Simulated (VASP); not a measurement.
# BN: single point with LDA

Crystal: BN.

```
CELL_PARAMETERS angstrom
4.36675 0.00000 0.00000
0.00000 4.36675 0.00000
0.00000 0.00000 2.52075
ATOMIC_POSITIONS crystal
B 0.17406 0.82594 0.50000
B 0.32594 0.32594 0.00000
B 0.67406 0.67406 0.00000
B 0.82594 0.17406 0.50000
N 0.81229 0.81229 0.50000
N 0.31229 0.68771 0.00000
N 0.68771 0.31229 0.00000
N 0.18771 0.18771 0.50000
```

```
Program                : VASP 6.6.1
Task                   : single point
Functional             : LDA
Potentials or basis    : VASP PAW LDA potentials, release 64 (B_h, N_h)
Cutoff                 : 1330 eV
k mesh                 : 6 × 6 × 10
Occupations            : gaussian, width 0.02 eV
Spin                   : no spin polarisation
Dipole correction      : no
Further INCAR settings : ALGO = Normal; EDIFF = 1e-06; NBANDS = 26
```

- Pressure: 0.8 GPa
- Largest force: 0.005 eV/Å
- Band gap on the k mesh: 4.56 eV (least direct gap 5.70 eV)

Forces on the atoms (eV/Å):
```
B   -0.004  0.004  0.000
B    0.004  0.004  0.000
B   -0.004 -0.004  0.000
B    0.004 -0.004  0.000
N   -0.003 -0.003  0.000
N   -0.003  0.003  0.000
N    0.003 -0.003  0.000
N    0.003  0.003  0.000
```

Stress tensor (GPa, compression positive):
```
0.78 0.00 0.00
0.00 0.78 0.00
0.00 0.00 0.98
```

Levels at points of the mesh, in eV from the valence-band top:
| k point | band 13 | band 14 | band 15 | band 16 | band 17 | band 18 | band 19 | band 20 |
| --- | --- | --- | --- | --- | --- | --- | --- | --- |
| (0.00, 0.00, 0.00) | -0.43 | -0.24 | 0.00 | 0.00 | 7.19 | 7.51 | 8.54 | 8.54 |
| (0.50, 0.00, 0.00) | -1.47 | -1.47 | -1.29 | -1.29 | 7.98 | 7.98 | 8.55 | 8.55 |
| (0.50, 0.50, 0.00) | -2.74 | -2.74 | -2.56 | -2.56 | 7.52 | 7.52 | 8.43 | 8.43 |
| (0.00, 0.00, 0.50) | -4.35 | -4.35 | -3.46 | -3.46 | 6.36 | 6.36 | 10.35 | 10.35 |
| (0.50, 0.00, 0.50) | -3.73 | -3.73 | -2.27 | -2.27 | 6.89 | 6.89 | 8.80 | 8.80 |
| (0.50, 0.50, 0.50) | -3.09 | -3.09 | -2.57 | -2.57 | 6.25 | 6.25 | 7.18 | 7.18 |

Run time: 2.9 min on 1 thread of Intel(R) Xeon(R) Platinum 8488C (Sapphire Rapids) (shared host), peak memory 0.37 GiB.

A k mesh can miss the band edges.
